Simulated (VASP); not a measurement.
# GaN (Cm) in VASP: further runs

Runs on GaN. Level: r2SCAN. Tasks: single point.

Everything below comes from runs of VASP 6.6.1. Logs are shortened: lines on timing, memory, paths and dates and some standing lists are left out, and cuts for length are marked.

## Step 1: The cell of the first run

Symmetry: Cm, No. 8, monoclinic system. Conventional cell: a = 5.520 Å, b = 3.187 Å, c = 3.187 Å, α = 90.00°, β = 125.26°, γ = 90.00°. Within 2.3 Å of Ga (site symmetry m) lie 4 N at 1.72 to 2.20 Å. N (site symmetry m) has 4 Ga at 1.72 to 2.20 Å within 2.3 Å.

## Step 2: Single point, r2SCAN (all N atoms moved -0.300 Å, as atom 2 along Cartesian [1 1 0])

The input, POSCAR:

```
GaN
1.0
    0.0000000000      2.2535006075      2.2535006075
    2.2535006075      0.0000000000      2.2535006075
    2.2535006075      2.2535006075      0.0000000000
Ga N
1 1
Direct
    0.0000000000      0.0000000000      0.0000000000
    0.7500000000      0.7500000000      0.6558655526
```

The input, INCAR.step1:

```
PREC     = Accurate       # precision mode
ENCUT    = 520            # plane-wave cutoff, eV
ISMEAR   = 0              # smearing method
SIGMA    = 0.05           # smearing width, eV
LREAL    = F              # projectors in reciprocal space
LASPH    = T              # aspherical terms in the spheres
NELM     = 100            # most SCF steps
NBANDS   = 16             # bands
GGA      = PE             # functional
ALGO     = Normal         # electronic algorithm
EDIFF    = 1E-4           # SCF threshold, eV
LWAVE    = T              # write WAVECAR
LCHARG   = F              # write CHGCAR
```

The input, INCAR.step2:

```
PREC     = Accurate       # precision mode
ENCUT    = 520            # plane-wave cutoff, eV
EDIFF    = 1E-7           # SCF threshold, eV
ISMEAR   = 0              # smearing method
SIGMA    = 0.05           # smearing width, eV
LREAL    = F              # projectors in reciprocal space
LASPH    = T              # aspherical terms in the spheres
NELM     = 100            # most SCF steps
ALGO     = Normal         # electronic algorithm
ISIF     = 2              # what is computed and relaxed
LWAVE    = F              # write WAVECAR
LCHARG   = F              # write CHGCAR
METAGGA  = R2SCAN         # meta-GGA
LMIXTAU  = T            
NBANDS   = 16             # bands
ISTART   = 1
```

The input, KPOINTS:

```
regular mesh
0
Gamma
  10 10 10
```

Potentials or basis: VASP PAW PBE potentials, release 64 (Ga_d, N).

The run is started by

```sh
cat potpaw_PBE.64/Ga_d/POTCAR potpaw_PBE.64/N/POTCAR > POTCAR
cp INCAR.step1 INCAR
mpirun -np 1 vasp_std > vasp.out
cp INCAR.step2 INCAR
mpirun -np 1 vasp_std > vasp.out
```

OUTCAR:

```text
PREC = Accurate
   ENCUT = 520
   EDIFF = 1E-7
   ISMEAR = 0
   LREAL = F
   LASPH = T
   NELM = 100
   ISIF = 2
   METAGGA = R2SCAN
   ISTART = 1

 ion  position               nearest neighbor table
   1  0.000  0.000  0.000-   2 1.72   2 1.97   2 1.97   2 2.20
   2  0.750  0.750  0.656-   1 1.72   1 1.97   1 1.97   1 2.20

  LATTYP: Found a face centered cubic cell.
 ALAT       =     4.5070012150

  Lattice vectors:

 A1 = (   0.0000000000,   2.2535006075,   2.2535006075)
 A2 = (   2.2535006075,   0.0000000000,   2.2535006075)
 A3 = (   2.2535006075,   2.2535006075,   0.0000000000)

Analysis of symmetry for initial positions (statically):
=====================================================================
 Subroutine PRICEL returns:
 Original cell was already a primitive cell.

 Routine SETGRP: Setting up the symmetry group for a
 face centered cubic supercell.

 Subroutine GETGRP returns: Found  2 space group operations
 (whereof  2 operations were pure point group operations)
 out of a pool of 48 trial point group operations.

The static configuration has the point symmetry C_1h.

Analysis of symmetry for dynamics (positions and initial velocities):
=====================================================================
 Subroutine PRICEL returns:
 Original cell was already a primitive cell.

 Routine SETGRP: Setting up the symmetry group for a
 face centered cubic supercell.

 Subroutine GETGRP returns: Found  2 space group operations
 (whereof  2 operations were pure point group operations)
 out of a pool of 48 trial point group operations.

The dynamic configuration has the point symmetry C_1h.

 Subroutine INISYM returns: Found  2 space group operations
 (whereof  2 operations are pure point group operations),
 and found     1 'primitive' translations

----------------------------------------------------------------------------------------

                                     Primitive cell

  volume of cell :      22.8877

  direct lattice vectors                    reciprocal lattice vectors
     0.000000000  2.253500607  2.253500607    -0.221877020  0.221877020  0.221877020
     2.253500607  0.000000000  2.253500607     0.221877020 -0.221877020  0.221877020
     2.253500607  2.253500607  0.000000000     0.221877020  0.221877020 -0.221877020

  length of vectors
     3.186931122  3.186931122  3.186931122     0.384302272  0.384302272  0.384302272

  position of ions in fractional coordinates (direct lattice)
     0.000000000  0.000000000  0.000000000
     0.750000000  0.750000000  0.655865553

  ion indices of the primitive-cell ions
   primitive index   ion index
                 1           1
                 2           2

----------------------------------------------------------------------------------------

 KPOINTS: regular mesh

Automatic generation of k-mesh.
 Grid dimensions read from file:
 generate k-points for:   10   10   10

 Generating k-lattice:

  Cartesian coordinates                     Fractional coordinates (reciprocal lattice)
    -0.022187702  0.022187702  0.022187702     0.100000000  0.000000000  0.000000000
     0.022187702 -0.022187702  0.022187702     0.000000000  0.100000000  0.000000000
     0.022187702  0.022187702 -0.022187702     0.000000000  0.000000000  0.100000000

  Length of vectors
     0.038430227  0.038430227  0.038430227

  Shift w.r.t. Gamma in fractional coordinates (k-lattice)
     0.000000000  0.000000000  0.000000000

 Subroutine IBZKPT returns following result:
 ===========================================

 Found    282 irreducible k-points:

 Following reciprocal coordinates:
            Coordinates               Weight
  0.000000  0.000000  0.000000      1.000000
  0.100000  0.000000  0.000000      4.000000
  0.000000  0.000000  0.100000      2.000000
  0.100000  0.100000  0.100000      2.000000
  0.200000  0.000000  0.000000      4.000000
  0.000000  0.000000  0.200000      2.000000
[... 16 lines left out ...]
  0.200000  0.100000  0.200000      4.000000
  0.100000 -0.100000 -0.100000      4.000000
 [... further k-points ...]
   k-points           NKPTS =    282   k-points in BZ     NKDIM =    282   number of bands    NBANDS=     16
   number of dos      NEDOS =    301   number of ions     NIONS =      2
   total plane-waves  NPLWV =  13824
   dimension x,y,z NGX =    24 NGY =   24 NGZ =   24
   dimension x,y,z NGXF=    48 NGYF=   48 NGZF=   48
   ions per type =               1   1
   NGX,Y,Z   is equivalent  to a cutoff of  12.52, 12.52, 12.52 a.u.
   NGXF,Y,Z  is equivalent  to a cutoff of  25.04, 25.04, 25.04 a.u.
 SYSTEM =  unknown system
   PREC   = accura    normal or accurate (medium, high low for compatibility)
   ISTART =      1    job   : 0-new  1-cont  2-samecut
   ICHARG =      0    charge: 1-file 2-atom 10-const
   ISPIN  =      1    spin polarized calculation?
   LNONCOLLINEAR =      F non collinear calculations
   LSORBIT =      F    spin-orbit coupling
   LASPH  =      T    aspherical Exc in radial PAW
   ENCUT  =  520.0 eV  38.22 Ry    6.18 a.u.   5.93  5.93  5.93*2*pi/ulx,y,z
   NELM   =    100;   NELMIN=  2; NELMDL=  0     # of ELM steps
   EDIFF  = 0.1E-06   stopping-criterion for ELM
   LREAL  =      F    real-space projection
   EDIFFG = 0.1E-05   stopping-criterion for IOM
   NSW    =      0    number of steps for IOM
   IBRION =     -1    ionic relax: 0-MD 1-quasi-New 2-CG
   NFREE  =      0    steps in history (QN), initial steepest desc. (CG)
   ISIF   =      2    stress and relaxation
   ISYM   =      2    0-nonsym 1-usesym 2-fastsym
   POTIM  = 0.5000    time-step for ionic-motion
   TEBEG  =    0.0;   TEEND  =   0.0 temperature during run
   PSTRESS=    0.0 pullay stress
   NELECT =      18.0000    total number of electrons
   NUPDOWN=      -1.0000    fix difference up-down
   EMIN   =  10.00;   EMAX   =-10.00  energy-range for DOS
   EFERMI =   0.00;   METHOD = LEGACY
   ISMEAR =     0;   SIGMA  =   0.05  broadening in eV -4-tet -1-fermi 0-gaus
   EFERMI_NEDOS =   21; number of points for ismear=-14 and -15
   IALGO  =     38    algorithm
   IMIX   =      4    mixing-type and parameters
     AMIX     =   0.40;   BMIX     =  1.00
     AMIX_MAG =   1.60;   BMIX_MAG =  1.00
  volume/ion in A,a.u.               =      11.44        77.23
  Fermi-wavevector in a.u.,A,eV,Ry     =   1.511117  2.855596 31.068543  2.283473
  Thomas-Fermi vector in A             =   2.621216
   LORBIT       =      0    0 simple, 1 ext, 2 COOP (PROOUT), +10 PAW based schemes
   METAGGA = R2SCAN    functional components
   LHFCALC =     F    Hartree Fock is set to
   AEXX    =    0.0000 exact exchange contribution
   IVDW    =     0    specifies the selected vdW correction
   LEPSILON=     F    determine dielectric tensor
   LRPA    =     F    only Hartree local field effects (RPA)
 non-spin polarized calculation
 Gauss-broadening in eV      SIGMA  =   0.05
  energy-cutoff  :      520.00
  volume of cell :       22.89
 maximum number of plane-waves:       636
   NGX = 11   NGY = 11   NGZ = 11

 number of electron      18.0000003 magnetization

 Free energy of the ion-electron system (eV)
  ---------------------------------------------------
  ext. energy  EPLUGINS =         0.00000000
  ---------------------------------------------------
  free energy    TOTEN  =       -21.27963800 eV

  energy without entropy =      -21.27963800  energy(sigma->0) =      -21.27963800

 E-fermi :   5.6500     XC(G=0): -12.6181

 val. band max:        5.3281913829   @ k =   0.0000   0.0000   0.0000
 cond. band min:       7.1611746119   @ k =   0.0000   0.0000   0.0000
 fundamental gap:      1.8329832291
 Fermi energy:         5.6500423730

 k-point     1 :       0.0000    0.0000    0.0000
  band No.  band energies     occupation
      1     -12.0320      2.00000
      2      -8.9946      2.00000
      3      -8.9499      2.00000
      4      -8.7725      2.00000
      5      -8.6423      2.00000
      6      -8.6248      2.00000
[... 8 lines left out ...]
     15      24.0337      0.00000
     16      24.7764      0.00000

 k-point     2 :       0.1000    0.0000    0.0000
  band No.  band energies     occupation
      1     -11.9269      2.00000
      2      -8.9995      2.00000
      3      -8.9261      2.00000
      4      -8.7198      2.00000
      5      -8.6424      2.00000
      6      -8.6263      2.00000
[... 8 lines left out ...]
     15      23.3212      0.00000
     16      23.5608      0.00000

 k-point     3 :       0.0000    0.0000    0.1000
  band No.  band energies     occupation
      1     -11.9126      2.00000
      2      -8.9808      2.00000
      3      -8.9251      2.00000
      4      -8.7354      2.00000
      5      -8.6439      2.00000
      6      -8.6279      2.00000
[... 8 lines left out ...]
     15      23.1013      0.00000
     16      23.5492      0.00000

 k-point     4 :       0.1000    0.1000    0.1000
  band No.  band energies     occupation
      1     -11.9418      2.00000
      2      -8.9924      2.00000
      3      -8.9432      2.00000
      4      -8.7114      2.00000
      5      -8.6418      2.00000
      6      -8.6235      2.00000
[... 8 lines left out ...]
     15      23.5122      0.00000
     16      23.6583      0.00000

 k-point     5 :       0.2000    0.0000    0.0000
  band No.  band energies     occupation
      1     -11.6552      2.00000
      2      -8.9873      2.00000
      3      -8.8910      2.00000
      4      -8.6496      2.00000
      5      -8.6264      2.00000
      6      -8.5245      2.00000
[... 8 lines left out ...]
     15      22.4238      0.00000
     16      22.8337      0.00000

 k-point     6 :       0.0000    0.0000    0.2000
  band No.  band energies     occupation
      1     -11.6013      2.00000
      2      -8.9307      2.00000
      3      -8.8655      2.00000
      4      -8.6515      2.00000
      5      -8.6418      2.00000
      6      -8.5816      2.00000
[... 8 lines left out ...]
     15      22.0339      0.00000
     16      22.4748      0.00000
[... 267 lines left out ...]
 k-point    21 :       0.1000    0.0000    0.2000
  band No.  band energies     occupation
      1     -11.6583      2.00000
      2      -8.9343      2.00000
      3      -8.8830      2.00000
      4      -8.6878      2.00000
      5      -8.6257      2.00000
      6      -8.5683      2.00000
[... 8 lines left out ...]
     15      24.0068      0.00000
     16      24.6972      0.00000

 k-point    22 :       0.1000    0.1000   -0.1000
  band No.  band energies     occupation
      1     -11.6254      2.00000
      2      -8.9645      2.00000
      3      -8.8586      2.00000
      4      -8.6698      2.00000
      5      -8.6260      2.00000
      6      -8.5956      2.00000
[... 8 lines left out ...]
     15      23.8984      0.00000
     16      24.3901      0.00000

 k-point    23 :       0.2000    0.1000    0.2000
  band No.  band energies     occupation
      1     -11.7127      2.00000
      2      -8.9728      2.00000
      3      -8.9068      2.00000
      4      -8.6800      2.00000
      5      -8.6133      2.00000
      6      -8.5289      2.00000
[... 8 lines left out ...]
     15      24.0890      0.00000
     16      24.9468      0.00000

 k-point    24 :       0.1000   -0.1000   -0.1000
  band No.  band energies     occupation
      1     -11.6730      2.00000
      2      -8.9722      2.00000
      3      -8.8753      2.00000
      4      -8.6733      2.00000
      5      -8.6196      2.00000
      6      -8.5617      2.00000
[... 8 lines left out ...]
     15      24.0474      0.00000
     16      24.3947      0.00000

 [... further k-points ...]
[... 5 lines left out ...]
  --------------------------------------------------------------------------------------
  -------------------------------------------------------------------------------------
  Total        0.9629366      0.9629366      2.1467863      1.6438741     -2.2071560     -2.2072108
  in kB       67.4070392     67.4070392    150.2783329    115.0737090   -154.5043060   -154.5081385
  external PRESSURE =      95.0308038 kB  Pullay stress =       0.0000000 kB

 VOLUME and BASIS-vectors are now :
 -----------------------------------------------------------------------------
  energy-cutoff  :      520.00
  volume of cell :       22.89
      direct lattice vectors                 reciprocal lattice vectors
     0.000000000  2.253500607  2.253500607    -0.221877020  0.221877020  0.221877020
     2.253500607  0.000000000  2.253500607     0.221877020 -0.221877020  0.221877020
     2.253500607  2.253500607  0.000000000     0.221877020  0.221877020 -0.221877020

 POSITION                                       TOTAL-FORCE (eV/Angst)
 -----------------------------------------------------------------------------------
      0.00000      0.00000      0.00000        -3.097215     -3.097215      2.623702
      3.16812      3.16812      3.38025         3.097215      3.097215     -2.623702
 -----------------------------------------------------------------------------------
    total drift:                                0.001346      0.001346      0.007891

  FREE ENERGIE OF THE ION-ELECTRON SYSTEM (eV)
  ---------------------------------------------------
  free  energy   TOTEN  =       -21.2796380027 eV

  energy  without entropy=      -21.2796380027  energy(sigma->0) =      -21.27963800
```

It took 1.8 min on 1 thread of Intel Xeon 6975P-C (Granite Rapids), shared host; peak memory 0.22 GiB.

Results:

```
Free energy            : -21.2796 eV
Pressure               : 9.5 GPa
Largest force          : 5.106 eV/Å
Band gap on the k mesh : 1.83 eV, direct
```

Forces in eV/Å, atoms in the order of the input:
```
Ga  -3.097 -3.097  2.624
N    3.097  3.097 -2.624
```

Stress tensor (GPa, compression positive):
```
  6.74  11.51 -15.45
 11.51   6.74 -15.45
-15.45 -15.45  15.03
```

Caveat: the cell differs from its parent crystal (all N atoms moved -0.300 Å, as atom 2 along Cartesian [1 1 0]); the PAW data sets were made with another functional, which shifts forces and pressure a little.

## Step 3: Single point, r2SCAN (all N atoms moved +0.225 Å, as atom 2 along Cartesian [1 1 0])

Edit POSCAR of step 2 so:

```diff
@@ -9,2 +9,2 @@
     0.0000000000      0.0000000000      0.0000000000
-    0.7500000000      0.7500000000      0.6558655526
+    0.7500000000      0.7500000000      0.8206008355
```

The input, INCAR.step1:

```
SYSTEM = GaN
ALGO = Normal
EDIFF = 1E-4
ENCUT = 520
GGA = PE
ISMEAR = 0
LASPH = .True.
LCHARG = .False.
LREAL = .False.
LWAVE = .True.
NBANDS = 16
NELM = 80
PREC = Accurate
SIGMA = 0.05
```

The input, INCAR.step2:

```
SYSTEM = GaN
ALGO = Normal
EDIFF = 1E-6
ENCUT = 520
ISIF = 2
ISMEAR = 0
ISTART = 1
LASPH = .True.
LCHARG = .False.
LMIXTAU = .True.
LREAL = .False.
LWAVE = .False.
METAGGA = R2SCAN
NBANDS = 16
NELM = 80
PREC = Accurate
SIGMA = 0.05
```

The input, KPOINTS:

```
k-points
0
Gamma
  10 10 10
  0 0 0
```

Potentials or basis: VASP PAW PBE potentials, release 64 (Ga_d, N).

The run is started by

```sh
cat potpaw_PBE.64/Ga_d/POTCAR potpaw_PBE.64/N/POTCAR > POTCAR
cp INCAR.step1 INCAR
mpirun -np 1 vasp_std > vasp.out
cp INCAR.step2 INCAR
mpirun -np 1 vasp_std > vasp.out
```

Run time: 88 s. Hardware: 1 thread of Intel Xeon 6975P-C (Granite Rapids), shared host; peak memory 0.22 GiB.

The run converged. Its results:

| Item | Value |
| --- | --- |
| Free energy | -21.5599 eV |
| Pressure | 5.3 GPa |
| Largest force | 3.428 eV/Å |
| Band gap on the k mesh | 1.85 eV, direct |

Forces in eV/Å, atoms in the order of the input:
```
Ga   2.198  2.198  1.445
N   -2.198 -2.198 -1.445
```

Stress tensor (GPa, compression positive):
```
 3.93  6.64 10.64
 6.64  3.93 10.64
10.64 10.64  8.13
```

Levels at points of the mesh, in eV from the valence-band top:
| k point | band 5 | band 6 | band 7 | band 8 | band 9 | band 10 | band 11 | band 12 | band 13 | band 14 |
| --- | --- | --- | --- | --- | --- | --- | --- | --- | --- | --- |
| (0.00, 0.00, 0.00) | -13.87 | -13.86 | -0.82 | -0.22 | 0.00 | 1.85 | 10.64 | 10.68 | 11.34 | 18.07 |
| (0.50, 0.00, 0.00) | -13.82 | -12.63 | -7.42 | -1.85 | -0.67 | 4.79 | 8.99 | 9.77 | 12.00 | 15.97 |
| (0.00, 0.00, 0.50) | -13.82 | -12.65 | -6.88 | -1.66 | -0.89 | 4.58 | 9.00 | 9.77 | 11.19 | 16.14 |
| (0.50, 0.50, 0.50) | -13.79 | -12.63 | -8.01 | -1.64 | -0.96 | 5.18 | 9.09 | 10.44 | 11.71 | 15.95 |
| (0.50, 0.50, 0.00) | -13.77 | -12.32 | -6.63 | -3.11 | -2.77 | 3.32 | 6.70 | 12.15 | 14.57 | 15.15 |
| (0.00, 0.50, 0.50) | -13.78 | -12.24 | -6.51 | -3.22 | -2.82 | 3.37 | 6.86 | 12.14 | 14.42 | 15.14 |

Caveat: the cell differs from its parent crystal (all N atoms moved +0.225 Å, as atom 2 along Cartesian [1 1 0]); the PAW data sets were made with another functional, which shifts forces and pressure a little.

[end of part 1 of 2]
